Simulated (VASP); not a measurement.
# TmGa3Hg3As2N4 (P1) in VASP: single point with PBE

Aim: the single point of TmGa3Hg3As2N4 with PBE.

Everything below comes from runs of VASP 6.6.1. Logs are shortened: lines on timing, memory, paths and dates and some standing lists are left out, and cuts for length are marked.

### Step 1. The cell of the first run

The typed cell holds 13 atoms: a = 3.363 Å, b = 8.241 Å, c = 9.982 Å, α = 105.61°, β = 91.80°, γ = 90.18°.

### Step 2. Single point, PBE (atoms taken out)

Contents of INCAR:

```
PREC     = Accurate       # precision mode
ENCUT    = 600            # plane-wave cutoff, eV
EDIFF    = 1E-6           # SCF threshold, eV
ISMEAR   = 0              # smearing method
SIGMA    = 0.1            # smearing width, eV
LREAL    = False          # projectors in reciprocal space
LASPH    = True           # aspherical terms in the spheres
NELM     = 200            # most SCF steps
ALGO     = Normal         # electronic algorithm
ISIF     = 2              # what is computed and relaxed
LWAVE    = False          # write WAVECAR
LCHARG   = True           # write CHGCAR
GGA      = PE             # functional
LVHAR    = True         
NBANDS   = 69             # bands
GGA_COMPAT= False        
LMAXMIX  = 6              # l up to which the mixer works
KPAR     = 4
```

Contents of KPOINTS:

```
Automatic mesh
0
Gamma
  10 4 4
```

Contents of POSCAR:

```
TmGa3Hg3As2N4
1.0
    3.3629350501      0.0034637914      0.0297657967
   -0.0355090795      8.2407281980      0.0576358267
   -0.3959297868     -2.7549983427      9.5863206190
Tm Ga Hg As N
1 3 3 2 4
Direct
    0.2956928369      0.8245882003      0.6887104328
    0.2826464822      0.2108833718      0.5577952307
    0.7733826166      0.8554137107      0.4503289595
    0.7778876411      0.4578203924      0.4945388217
    0.6109791204      0.7530600149      0.1913542683
    0.2778673461      0.2545486033      0.1902114572
    0.8091960189      0.4053770595      0.8659852031
    0.2966924087      0.1545404174      0.9294049116
    0.3238720022      0.6884240289      0.9374037409
    0.7901880760      0.3180216395      0.6283749310
    0.7846157088      0.6966353673      0.5745713901
    0.2782107556      0.9729723113      0.5295280393
    0.2691299864      0.3512828025      0.4060665839
```

Potentials or basis: VASP PAW PBE potentials, release 64 (Tm_3, Ga_d, Hg, As, N), 4f in core.

Command:

```
> cat potpaw_PBE.64/Tm_3/POTCAR potpaw_PBE.64/Ga_d/POTCAR potpaw_PBE.64/Hg/POTCAR potpaw_PBE.64/As/POTCAR potpaw_PBE.64/N/POTCAR > POTCAR
> mpirun -np 4 vasp_std > vasp.out
```

OUTCAR:

```text
PREC = Accurate
   ENCUT = 600
   EDIFF = 1E-6
   ISMEAR = 0
   LREAL = False
   LASPH = True
   NELM = 200
   ISIF = 2
   GGA = PE

 ion  position               nearest neighbor table
   1  0.296  0.825  0.689-  11 2.14  11 2.14  12 2.25   3 2.98   3 2.98   9 2.99   8 3.11
   2  0.283  0.211  0.558-  12 1.90  10 1.94  10 1.94  13 2.14   4 2.84   4 2.84
   3  0.773  0.855  0.450-  12 1.98  12 2.00  11 2.03   5 2.54   1 2.98   1 2.98
   4  0.778  0.458  0.495-  11 1.91  10 1.98  13 1.99  13 1.99   2 2.84   2 2.84
   5  0.611  0.753  0.191-   3 2.54   9 2.60   7 3.79
   6  0.278  0.255  0.190-  13 2.09   8 2.51
   7  0.809  0.405  0.866-  10 2.28   9 2.80   9 2.82   8 2.83   8 2.90   5 3.79
   8  0.297  0.155  0.929-   6 2.51   7 2.83   7 2.90   1 3.11
   9  0.324  0.688  0.937-   5 2.60   7 2.80   7 2.82   1 2.99
  10  0.790  0.318  0.628-   2 1.94   2 1.94   4 1.98   7 2.28
  11  0.785  0.697  0.575-   4 1.91   3 2.03   1 2.14   1 2.14
  12  0.278  0.973  0.530-   2 1.90   3 1.98   3 2.00   1 2.25
  13  0.269  0.351  0.406-   4 1.99   4 1.99   6 2.09   2 2.14

  LATTYP: Found a triclinic cell.
 ALAT       =    10.4327935173
 B/A-ratio  =     0.3223555183
 C/A-ratio  =     0.7899136733
 COS(alpha) =     0.0032168416
 COS(beta)  =     0.2585092079
 COS(gamma) =     0.2922672093

  Lattice vectors:

 A1 = (  -2.9670052633,   2.7515345513,  -9.6160864157)
 A2 = (  -3.3629350501,  -0.0034637914,  -0.0297657967)
 A3 = (  -0.0355090795,   8.2407281980,   0.0576358267)

Analysis of symmetry for initial positions (statically):
=====================================================================
 Subroutine PRICEL returns:
 Original cell was already a primitive cell.

 Routine SETGRP: Setting up the symmetry group for a
 triclinic supercell.

 Subroutine GETGRP returns: Found  1 space group operations
 (whereof  1 operations were pure point group operations)
 out of a pool of  2 trial point group operations.

The static configuration has the point symmetry C_1 .

Analysis of symmetry for dynamics (positions and initial velocities):
=====================================================================
 Subroutine PRICEL returns:
 Original cell was already a primitive cell.

[... 137 lines left out ...]
   POTIM  = 0.5000    time-step for ionic-motion
   TEBEG  =    0.0;   TEEND  =   0.0 temperature during run
   PSTRESS=    0.0 pullay stress
   NELECT =     114.0000    total number of electrons
   NUPDOWN=      -1.0000    fix difference up-down
   EMIN   =  10.00;   EMAX   =-10.00  energy-range for DOS
   EFERMI =   0.00;   METHOD = LEGACY
   ISMEAR =     0;   SIGMA  =   0.10  broadening in eV -4-tet -1-fermi 0-gaus
   EFERMI_NEDOS =   21; number of points for ismear=-14 and -15
   IALGO  =     38    algorithm
   IMIX   =      4    mixing-type and parameters
     AMIX     =   0.40;   BMIX     =  1.00
     AMIX_MAG =   1.60;   BMIX_MAG =  1.00
  volume/ion in A,a.u.               =      20.48       138.24
  Fermi-wavevector in a.u.,A,eV,Ry     =   1.233821  2.331583 20.712338  1.522314
  Thomas-Fermi vector in A             =   2.368536
   LORBIT       =      0    0 simple, 1 ext, 2 COOP (PROOUT), +10 PAW based schemes
   GGA     = PE    functional components
   LHFCALC =     F    Hartree Fock is set to
   AEXX    =    0.0000 exact exchange contribution
   IVDW    =     0    specifies the selected vdW correction
   LEPSILON=     F    determine dielectric tensor
   LRPA    =     F    only Hartree local field effects (RPA)
 non-spin polarized calculation
 Gauss-broadening in eV      SIGMA  =   0.10
  energy-cutoff  :      600.00
  volume of cell :      266.30
 maximum number of plane-waves:      8924
   NGX = 13   NGY = 33   NGZ = 39

 number of electron     114.0000005 magnetization

 Free energy of the ion-electron system (eV)
  ---------------------------------------------------
  ext. energy  EPLUGINS =         0.00000000
  ---------------------------------------------------
  free energy    TOTEN  =       -58.20806741 eV

  energy without entropy =      -58.20343048  energy(sigma->0) =      -58.20574895

 E-fermi :   2.7374     XC(G=0):  -9.5914

 val. band max:        2.5490856615   @ k =  -0.2000   0.5000   0.2500
 cond. band min:       2.7583813682   @ k =   0.2000   0.2500   0.2500
 fundamental gap:      0.2092957066
 Fermi energy:         2.7373907955

 k-point     1 :       0.0000    0.0000    0.0000
  band No.  band energies     occupation
      1     -22.0778      2.00000
      2     -21.9987      2.00000
      3     -21.8136      2.00000
      4     -12.9303      2.00000
      5     -12.6163      2.00000
      6     -12.5044      2.00000
[... 1717 lines left out ...]
     68       7.8007      0.00000
     69       8.0062      0.00000

 [... further k-points ...]

------------------------ aborting loop because EDIFF is reached ----------------------------------------

  FORCE on cell =-STRESS in cart. coord.  units (eV):
  Direction    XX          YY          ZZ          XY          YZ          ZX
  --------------------------------------------------------------------------------------
  -------------------------------------------------------------------------------------
  Total        0.6959284      0.4162096      1.2747660     -0.0191574      0.0558568      0.0239484
  in kB        4.1869917      2.5040885      7.6695169     -0.1152590      0.3360577      0.1440832
  external PRESSURE =       4.7868657 kB  Pullay stress =       0.0000000 kB

 VOLUME and BASIS-vectors are now :
 -----------------------------------------------------------------------------
  energy-cutoff  :      600.00
  volume of cell :      266.30
      direct lattice vectors                 reciprocal lattice vectors
     3.362935050  0.003463791  0.029765797     0.297246371  0.001192566  0.012619462
    -0.035509079  8.240728198  0.057635827    -0.000432630  0.121103342  0.034785840
    -0.395929787 -2.754998343  9.586320619    -0.000920357 -0.000731812  0.104066983

 POSITION                                       TOTAL-FORCE (eV/Angst)
 -----------------------------------------------------------------------------------
      0.69243      4.89884      6.65853         0.000853      0.054036      0.229440
      0.72219      0.20209      5.36777         0.001269     -0.016080      0.007219
      2.39216      5.81126      4.38932         0.005621      0.017950     -0.011593
      2.40393      2.41301      4.79035         0.001166      0.007877     -0.010158
      1.95218      5.68070      1.89597         0.006791      0.003388      0.010453
      0.85010      1.57460      1.84637         0.005873     -0.018486     -0.114925
      2.36401      0.95762      8.34906        -0.001152     -0.009532      0.041219
      0.62429     -1.28596      8.92731         0.005469     -0.013134     -0.040598
      0.69357      3.09169      9.03557        -0.014430      0.018781     -0.008388
      2.39727      0.89230      6.06565         0.001183     -0.008662     -0.045370
      2.38638      4.16056      5.57153        -0.002606     -0.136310     -0.169221
      0.69140      6.56012      5.14058        -0.001007      0.076463     -0.045276
      0.73182      1.77705      3.92094        -0.009031      0.023711      0.157197
 -----------------------------------------------------------------------------------
    total drift:                                0.000230     -0.000438     -0.000513

  FREE ENERGIE OF THE ION-ELECTRON SYSTEM (eV)
  ---------------------------------------------------
  free  energy   TOTEN  =       -58.2080674143 eV

  energy  without entropy=      -58.2034304794  energy(sigma->0) =      -58.20574895
```

Run time: 7.7 min. Hardware: 4 MPI ranks of Intel Xeon 6975P-C (Granite Rapids), shared host; peak memory 1.6 GiB.

Results:

| Item | Value |
| --- | --- |
| Free energy | -58.2081 eV |
| Pressure | 0.5 GPa |
| Largest force | 0.236 eV/Å |
| Band gap on the k mesh | zero (bands 57 and 58 overlap by 1.99 eV) |

Forces in eV/Å, atoms in the order of the input:
```
Tm   0.001  0.054  0.229
Ga   0.001 -0.016  0.007
Ga   0.006  0.018 -0.012
Ga   0.001  0.008 -0.010
Hg   0.007  0.003  0.010
Hg   0.006 -0.018 -0.115
Hg  -0.001 -0.010  0.041
As   0.005 -0.013 -0.041
As  -0.014  0.019 -0.008
N    0.001 -0.009 -0.045
N   -0.003 -0.136 -0.169
N   -0.001  0.076 -0.045
N   -0.009  0.024  0.157
```

Caveat: the cell differs from its parent crystal (atoms taken out); spin-orbit coupling is left out, which moves the levels of the heavy elements; the 4f electrons are frozen in the core, so they carry no moment and show no levels; the run has no spin polarisation. Spin polarisation is off, so any magnetic state and its effect on volume and gap are missing.

The gap in the log of VASP goes by the Fermi energy; the results here count the filled bands.